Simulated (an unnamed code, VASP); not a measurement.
## One calculation of Cd2Se5, two programs

```
Cd Se
1.0
    -3.77932    3.77932    3.47109
     3.77932   -3.77932    3.47109
     3.77932    3.77932   -3.47109
Cd Se
2 5
Direct
  0.75000 0.25000 0.50000
  0.25000 0.75000 0.50000
  0.70674 0.17938 0.88611
  0.82062 0.70674 0.52736
  0.17938 0.29326 0.47264
  0.29326 0.82062 0.11389
  0.00000 0.00000 0.00000
```

Alike in both runs: functional PBE; k mesh 4 × 4 × 4; occupations gaussian, width 0.2 eV; no spin polarisation.

The unnamed code relaxed the structure, and its values are those at the end. VASP's run is a single point on that final structure, the one shown.

```csv
,VASP,unnamed code
version,VASP 6.6.1,unnamed code
potentials or method,"VASP PAW PBE potentials, release 64 (Cd, Se), cutoff 520 eV","scalar-relativistic, plane waves, PAW"
valence electrons in the cell,54,120
```

```csv
,VASP,unnamed code,unnamed code less VASP
gap on the k mesh at the Fermi level (eV),none,none,-
pressure (GPa),0.4,0.2,-0.18
rms of the force components (eV/Å),0.050,0.035,-0.0157
```

A gap of «none» marks a metal or a gap that the smearing closes. The functional is the same, so the differences come from potentials, cutoffs and numerics. VASP's potentials hold 54 valence electrons a cell and the unnamed code's 120, so a difference there can come from the potentials and not from the codes.

Cost of the runs:

- unnamed code: 15 s of wall time on 1 thread of an AMD EPYC 9R45 (Zen 5), started by `dft run input.yaml --threads 1 --pin off --max-ram 2560MiB --backend cpu --events-out ev --progress --plain --runs-dir out`.

Each time is that of a single run on a host shared with other jobs, which can slow it. The unnamed code's time covers its whole relaxation, of 5 steps. The unnamed code was a development build. These times show the scale of the cost.
